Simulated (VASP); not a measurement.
Here is a VASP 6.6.1 calculation.

Contents of INCAR:

```
PREC = Accurate ; ENCUT = 600
EDIFF = 1E-6 ; ISMEAR = 0
SIGMA = 0.1 ; LREAL = F
LASPH = T ; NELM = 100
ALGO = Normal ; ISIF = 3
LWAVE = F ; LCHARG = F
GGA = PS ; IBRION = 2
NSW = 80 ; EDIFFG = -0.01
```

The input KPOINTS:

```
Automatic mesh
0
Gamma
  12 12 8
```

POSCAR

```
TiTe2
1.0
    3.9456863568      0.0000000000      0.0000000000
   -1.9728431784      3.4170646204      0.0000000000
    0.0000000000      0.0000000000      6.4033444352
Ti Te
1 2
Direct
    0.0000000000      0.0000000000      0.0000000000
    0.6666666667      0.3333333333      0.7531560945
    0.3333333333      0.6666666667      0.2468439055
```

Potentials or basis: VASP PAW PBE potentials, release 64 (Ti_sv, Te).

Command:

```console
$ cat potpaw_PBE.64/Ti_sv/POTCAR potpaw_PBE.64/Te/POTCAR > POTCAR
$ mpirun -np 1 vasp_std > vasp.out
```

Task: What does it give for the relaxed volume?

Result: 25.40 Å³/atom.

Task: Estimate the space group after relaxing (to 0.1 Å).

Result: P-3m1 (No. 164).

Forces on the atoms (eV/Å):
```
Ti   0.000  0.000  0.000
Te   0.000  0.000 -0.005
Te   0.000  0.000  0.005
```

Caveat: the PAW data sets were made with another functional, which shifts forces and pressure a little; this functional lacks dispersion, which binds layers or chains, so the pressure and a relaxed spacing across them are unreliable.

Cost: the PBEsol cell relaxation behind this (3 atoms in its input) took 19 min (wall time) on one MPI rank of AMD EPYC 9R45 (Zen 5). The host was shared with other jobs.
